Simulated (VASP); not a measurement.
InSe2: single point with PBEsol

Crystal: InSe2.

```
In Se
1.0
     3.96434    0.00000    0.00000
     0.00000    3.96434    0.00000
     0.00000    0.00000    9.66010
In Se
2 4
Cartesian
  0.0000 1.9822 6.8116
  1.9822 0.0000 2.8485
  0.0000 1.9822 3.5452
  1.9822 0.0000 6.1149
  0.0000 0.0000 0.0000
  1.9822 1.9822 0.0000
```

```
Program                : VASP 6.6.1
Task                   : single point
Functional             : PBEsol
Potentials or basis    : VASP PAW PBE potentials, release 64 (In_d, Se)
Cutoff                 : 500 eV
k mesh                 : 12 × 12 × 6
Occupations            : gaussian, width 0.15 eV
Spin                   : no spin polarisation
Dipole correction      : no
Further INCAR settings : ALGO = Normal; EDIFF = 1e-06; NBANDS = 34
```

```
Pressure               : -5.4 GPa
Largest force          : 0.222 eV/Å
Band gap on the k mesh : zero (bands 25 and 26 overlap by 1.87 eV)
```

Forces in eV/Å, atoms in the order of the input:
```
In   0.000  0.000 -0.222
In   0.000  0.000  0.222
Se   0.000  0.000 -0.110
Se   0.000  0.000  0.110
Se   0.000  0.000  0.000
Se   0.000  0.000  0.000
```

Stress tensor (GPa, compression positive):
```
-6.78  0.00  0.00
 0.00 -6.78  0.00
 0.00  0.00 -2.79
```

Levels at points of the mesh, in eV from the Fermi level:
| k point | band 22 | band 23 | band 24 | band 25 | band 26 | band 27 | band 28 | band 29 |
| --- | --- | --- | --- | --- | --- | --- | --- | --- |
| (0.00, 0.00, 0.00) | -2.01 | -1.42 | -1.42 | 0.30 | 0.74 | 2.72 | 2.72 | 3.50 |
| (0.50, 0.00, 0.00) | -1.65 | -1.13 | -1.13 | -0.76 | -0.76 | 1.75 | 1.75 | 3.14 |
| (0.50, 0.50, 0.00) | -3.39 | -1.27 | -1.27 | -0.81 | -0.81 | 2.91 | 2.91 | 4.13 |
| (0.00, 0.00, 0.50) | -1.36 | -1.36 | -1.06 | 0.29 | 0.80 | 2.21 | 2.72 | 2.72 |
| (0.50, 0.00, 0.50) | -1.53 | -0.77 | -0.77 | -0.70 | -0.70 | 1.26 | 1.26 | 3.43 |
| (0.50, 0.50, 0.50) | -3.23 | -1.52 | -1.52 | -1.18 | -1.18 | 3.72 | 3.72 | 4.20 |

Wall time 8.8 min on 1 thread of Oxide Virtual Turin-like Processor, on a shared host, peak memory 0.51 GiB.

Caveat: the cell stands under tension; the PAW data sets were made with another functional, which shifts forces and pressure a little; spin-orbit coupling is left out, which moves the levels of the heavy elements.
